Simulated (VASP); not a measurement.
# AlPt (P-6m2) in VASP: single point with PBE

Aim: the single point of AlPt with PBE.

Program: VASP 6.6.1. These are calculated values, not measurements. Logs are shortened: lines on timing, memory, paths and dates and some standing lists are left out, and cuts for length are marked.

## 1. The cell of the first run

Symmetry: P-6m2, No. 187, hexagonal system. Conventional cell: a = 3.082 Å, b = 3.082 Å, c = 3.122 Å, α = 90.00°, β = 90.00°, γ = 120.00°. Within 3.2 Å of Al (site symmetry -6m2) lie 6 Pt at 2.37 Å and 8 Al at 3.08 to 3.12 Å. Pt (site symmetry -6m2) has 6 Al at 2.37 Å and 8 Pt at 3.08 to 3.12 Å within 3.2 Å.

The cell was generated, and may not be a known phase.

## 2. Single point, PBE

File INCAR:

```
PREC = Accurate
ENCUT = 500
EDIFF = 1E-6
ISMEAR = 0
SIGMA = 0.1
LREAL = False
LASPH = True
NELM = 120
ALGO = Normal
ISIF = 2
LWAVE = False
LCHARG = True
GGA = PE
LELF = True
LVHAR = True
NBANDS = 14
GGA_COMPAT = False
```

File KPOINTS:

```
regular mesh
0
Gamma
  6 6 6
```

File POSCAR:

```
AlPt
1.0
    3.0818673400      0.0000000000      0.0000000000
   -1.5409336700      2.6689754100      0.0000000000
    0.0000000000      0.0000000000      3.1219611500
Al Pt
1 1
Direct
    0.0000000000      0.0000000000      0.0000000000
    0.6666666700      0.3333333300      0.5000000000
```

Potentials or basis: VASP PAW PBE potentials, release 64 (Al, Pt).

On the command line:

```
cat potpaw_PBE.64/Al/POTCAR potpaw_PBE.64/Pt/POTCAR > POTCAR
mpirun -np 1 vasp_std > vasp.out
```

OUTCAR:

```text
PREC = Accurate
   ENCUT = 500
   EDIFF = 1E-6
   ISMEAR = 0
   LREAL = False
   LASPH = True
   NELM = 120
   ISIF = 2
   GGA = PE

 ion  position               nearest neighbor table
   1  0.000  0.000  0.000-   2 2.37   2 2.37   2 2.37   2 2.37   2 2.37   2 2.37
   2  0.667  0.333  0.500-   1 2.37   1 2.37   1 2.37   1 2.37   1 2.37   1 2.37

  LATTYP: Found a hexagonal cell.
 ALAT       =     3.0818673400
 C/A-ratio  =     1.0130095833

  Lattice vectors:

 A1 = (   3.0818673400,   0.0000000000,   0.0000000000)
 A2 = (  -1.5409336700,   2.6689754100,   0.0000000000)
 A3 = (   0.0000000000,   0.0000000000,   3.1219611500)

Analysis of symmetry for initial positions (statically):
=====================================================================
 Subroutine PRICEL returns:
 Original cell was already a primitive cell.

 Routine SETGRP: Setting up the symmetry group for a
 hexagonal supercell.

 Subroutine GETGRP returns: Found 12 space group operations
 (whereof 12 operations were pure point group operations)
 out of a pool of 24 trial point group operations.

The static configuration has the point symmetry D_3h.

Analysis of symmetry for dynamics (positions and initial velocities):
=====================================================================
 Subroutine PRICEL returns:
 Original cell was already a primitive cell.

 Routine SETGRP: Setting up the symmetry group for a
 hexagonal supercell.

 Subroutine GETGRP returns: Found 12 space group operations
 (whereof 12 operations were pure point group operations)
 out of a pool of 24 trial point group operations.

The dynamic configuration has the point symmetry D_3h.

 Subroutine INISYM returns: Found 12 space group operations
 (whereof 12 operations are pure point group operations),
 and found     1 'primitive' translations

----------------------------------------------------------------------------------------

                                     Primitive cell

  volume of cell :      25.6795

  direct lattice vectors                    reciprocal lattice vectors
     3.081867340  0.000000000  0.000000000     0.324478600  0.187337807  0.000000000
    -1.540933670  2.668975410  0.000000000     0.000000000  0.374675614  0.000000000
     0.000000000  0.000000000  3.121961150     0.000000000  0.000000000  0.320311481

  length of vectors
     3.081867340  3.081867342  3.121961150     0.374675614  0.374675614  0.320311481

  position of ions in fractional coordinates (direct lattice)
     0.000000000  0.000000000  0.000000000
     0.666666670  0.333333330  0.500000000

  ion indices of the primitive-cell ions
   primitive index   ion index
                 1           1
                 2           2

----------------------------------------------------------------------------------------

 KPOINTS: regular mesh

Automatic generation of k-mesh.
 Grid dimensions read from file:
 generate k-points for:    6    6    6

 Generating k-lattice:

  Cartesian coordinates                     Fractional coordinates (reciprocal lattice)
     0.054079767  0.031222968  0.000000000     0.166666667  0.000000000  0.000000000
     0.000000000  0.062445936  0.000000000     0.000000000  0.166666667  0.000000000
     0.000000000  0.000000000  0.053385247     0.000000000  0.000000000  0.166666667

  Length of vectors
     0.062445936  0.062445936  0.053385247

  Shift w.r.t. Gamma in fractional coordinates (k-lattice)
     0.000000000  0.000000000  0.000000000

 Subroutine IBZKPT returns following result:
 ===========================================

 Found     28 irreducible k-points:

 Following reciprocal coordinates:
            Coordinates               Weight
  0.000000  0.000000  0.000000      1.000000
  0.166667  0.000000  0.000000      6.000000
  0.333333  0.000000  0.000000      6.000000
  0.500000  0.000000  0.000000      3.000000
  0.166667  0.166667  0.000000      6.000000
  0.333333  0.166667  0.000000     12.000000
[... 16 lines left out ...]
  0.166667  0.000000  0.500000      6.000000
  0.333333  0.000000  0.500000      6.000000
 [... further k-points ...]
   k-points           NKPTS =     28   k-points in BZ     NKDIM =     28   number of bands    NBANDS=     14
   number of dos      NEDOS =    301   number of ions     NIONS =      2
   total plane-waves  NPLWV =  13824
   dimension x,y,z NGX =    24 NGY =   24 NGZ =   24
   dimension x,y,z NGXF=    48 NGYF=   48 NGZF=   48
   ions per type =               1   1
   NGX,Y,Z   is equivalent  to a cutoff of  12.95, 12.95, 12.78 a.u.
   NGXF,Y,Z  is equivalent  to a cutoff of  25.89, 25.89, 25.56 a.u.
 SYSTEM =  unknown system
   PREC   = accura    normal or accurate (medium, high low for compatibility)
   ISTART =      0    job   : 0-new  1-cont  2-samecut
   ICHARG =      2    charge: 1-file 2-atom 10-const
   ISPIN  =      1    spin polarized calculation?
   LNONCOLLINEAR =      F non collinear calculations
   LSORBIT =      F    spin-orbit coupling
   LASPH  =      T    aspherical Exc in radial PAW
   ENCUT  =  500.0 eV  36.75 Ry    6.06 a.u.   5.62  5.62  5.69*2*pi/ulx,y,z
   NELM   =    120;   NELMIN=  2; NELMDL= -5     # of ELM steps
   EDIFF  = 0.1E-05   stopping-criterion for ELM
   LREAL  =      F    real-space projection
   EDIFFG = 0.1E-04   stopping-criterion for IOM
   NSW    =      0    number of steps for IOM
   IBRION =     -1    ionic relax: 0-MD 1-quasi-New 2-CG
   NFREE  =      0    steps in history (QN), initial steepest desc. (CG)
   ISIF   =      2    stress and relaxation
   ISYM   =      2    0-nonsym 1-usesym 2-fastsym
   POTIM  = 0.5000    time-step for ionic-motion
   TEBEG  =    0.0;   TEEND  =   0.0 temperature during run
   PSTRESS=    0.0 pullay stress
   NELECT =      13.0000    total number of electrons
   NUPDOWN=      -1.0000    fix difference up-down
   EMIN   =  10.00;   EMAX   =-10.00  energy-range for DOS
   EFERMI =   0.00;   METHOD = LEGACY
   ISMEAR =     0;   SIGMA  =   0.10  broadening in eV -4-tet -1-fermi 0-gaus
   EFERMI_NEDOS =   21; number of points for ismear=-14 and -15
   IALGO  =     38    algorithm
   IMIX   =      4    mixing-type and parameters
     AMIX     =   0.40;   BMIX     =  1.00
     AMIX_MAG =   1.60;   BMIX_MAG =  1.00
  volume/ion in A,a.u.               =      12.84        86.65
  Fermi-wavevector in a.u.,A,eV,Ry     =   1.304750  2.465620 23.162182  1.702372
  Thomas-Fermi vector in A             =   2.435665
   LORBIT       =      0    0 simple, 1 ext, 2 COOP (PROOUT), +10 PAW based schemes
   GGA     = PE    functional components
   LHFCALC =     F    Hartree Fock is set to
   AEXX    =    0.0000 exact exchange contribution
   IVDW    =     0    specifies the selected vdW correction
   LEPSILON=     F    determine dielectric tensor
   LRPA    =     F    only Hartree local field effects (RPA)
 non-spin polarized calculation
 Gauss-broadening in eV      SIGMA  =   0.10
  energy-cutoff  :      500.00
  volume of cell :       25.68
 maximum number of plane-waves:       672
 NGX is ok and might be reduce to    24
   NGX = 11   NGY = 11   NGZ = 11

 number of electron      12.9999998 magnetization

 Free energy of the ion-electron system (eV)
  ---------------------------------------------------
  ext. energy  EPLUGINS =         0.00000000
  ---------------------------------------------------
  free energy    TOTEN  =       -10.23323050 eV

  energy without entropy =      -10.23167940  energy(sigma->0) =      -10.23245495

 E-fermi :  12.9447     XC(G=0): -12.7168

 val. band max:       12.8076998061   @ k =   0.3333   0.3333   0.0000
 cond. band min:      13.0611247659   @ k =   0.1667   0.1667   0.3333
 fundamental gap:      0.2534249598
 Fermi energy:        12.9446789618

 k-point     1 :       0.0000    0.0000    0.0000
  band No.  band energies     occupation
      1       0.1502      2.00000
      2       5.8387      2.00000
      3       7.7262      2.00000
      4       7.7262      2.00000
      5       9.3355      2.00000
      6       9.3355      2.00000
      7      15.5952      0.00000
      8      20.3885      0.00000
      9      20.6016      0.00000
     10      20.6016      0.00000
     11      24.6245      0.00000
     12      24.7300      0.00000
     13      24.7300      0.00000
     14      29.1902      0.00000

 k-point     2 :       0.1667    0.0000    0.0000
  band No.  band energies     occupation
      1       0.8062      2.00000
      2       6.0488      2.00000
      3       7.3309      2.00000
      4       8.2382      2.00000
      5       8.6743      2.00000
      6       9.2081      2.00000
      7      16.8753      0.00000
      8      17.4568      0.00000
      9      19.1636      0.00000
     10      21.0352      0.00000
     11      24.7870      0.00000
     12      26.6159      0.00000
     13      26.6709      0.00000
     14      27.8409      0.00000

 k-point     3 :       0.3333    0.0000    0.0000
  band No.  band energies     occupation
      1       2.4868      2.00000
      2       6.0014      2.00000
      3       7.1373      2.00000
      4       7.7193      2.00000
      5       8.9652      2.00000
      6       9.5232      2.00000
      7      13.8031      0.00000
      8      17.0507      0.00000
      9      19.3097      0.00000
     10      20.9215      0.00000
     11      24.2870      0.00000
     12      26.4756      0.00000
     13      28.2915      0.00000
     14      29.1816      0.00000
[... 324 lines left out ...]
 k-point    23 :       0.1667    0.0000    0.5000
  band No.  band energies     occupation
      1       4.3755      2.00000
      2       4.6709      2.00000
      3       7.7288      2.00000
      4       7.8579      2.00000
      5       8.4664      2.00000
      6       8.5032      2.00000
      7      10.6325      2.00000
      8      20.1055      0.00000
      9      22.3089      0.00000
     10      23.3679      0.00000
     11      23.4755      0.00000
     12      26.0840      0.00000
     13      26.1272      0.00000
     14      28.1667      0.00000

 k-point    24 :       0.3333    0.0000    0.5000
  band No.  band energies     occupation
      1       4.4011      2.00000
      2       5.5835      2.00000
      3       7.5065      2.00000
      4       8.3139      2.00000
      5       9.2303      2.00000
      6       9.7334      2.00000
      7      10.7560      2.00000
      8      17.9916      0.00000
      9      18.3517      0.00000
     10      21.1655      0.00000
     11      22.5960      0.00000
     12      23.2745      0.00000
     13      28.2825      0.00000
     14      30.9050      0.00000

 [... further k-points ...]

------------------------ aborting loop because EDIFF is reached ----------------------------------------

  FORCE on cell =-STRESS in cart. coord.  units (eV):
  Direction    XX          YY          ZZ          XY          YZ          ZX
  --------------------------------------------------------------------------------------
  -------------------------------------------------------------------------------------
  Total       10.2572215     10.2572215     10.2885042      0.0000000     -0.0000000      0.0000000
  in kB      639.9621779    639.9621791    641.9139499      0.0000000     -0.0000000      0.0000000
  external PRESSURE =     640.6127689 kB  Pullay stress =       0.0000000 kB

 VOLUME and BASIS-vectors are now :
 -----------------------------------------------------------------------------
  energy-cutoff  :      500.00
  volume of cell :       25.68
      direct lattice vectors                 reciprocal lattice vectors
     3.081867340  0.000000000  0.000000000     0.324478600  0.187337807  0.000000000
    -1.540933670  2.668975410  0.000000000     0.000000000  0.374675614  0.000000000
     0.000000000  0.000000000  3.121961150     0.000000000  0.000000000  0.320311481

 POSITION                                       TOTAL-FORCE (eV/Angst)
 -----------------------------------------------------------------------------------
      0.00000      0.00000      0.00000        -0.000000      0.000000      0.000000
      1.54093      0.88966      1.56098         0.000000     -0.000000      0.000000
 -----------------------------------------------------------------------------------
    total drift:                               -0.000004      0.000003      0.000000

  FREE ENERGIE OF THE ION-ELECTRON SYSTEM (eV)
  ---------------------------------------------------
  free  energy   TOTEN  =       -10.2332305002 eV

  energy  without entropy=      -10.2316794020  energy(sigma->0) =      -10.23245495
```

Wall time 9.5 s (1 thread of Intel Xeon 8481C, shared host); peak memory 0.14 GiB.

Results:

```yaml
Free_energy: -10.2332 eV
Pressure: 64.1 GPa
Band_gap_on_the_k_mesh: zero (an odd number of electrons rules out a gap without spin polarisation)
```

Stress tensor (GPa, compression positive):
```
64.00  0.00  0.00
 0.00 64.00  0.00
 0.00  0.00 64.19
```

Caveat: the k points lie up to 0.39 Å⁻¹ apart, too coarse for converged energies and pressures of a metal; spin-orbit coupling is left out, which moves the levels of the heavy elements.

The gap in the log of VASP goes by the Fermi energy; the results here count the filled bands.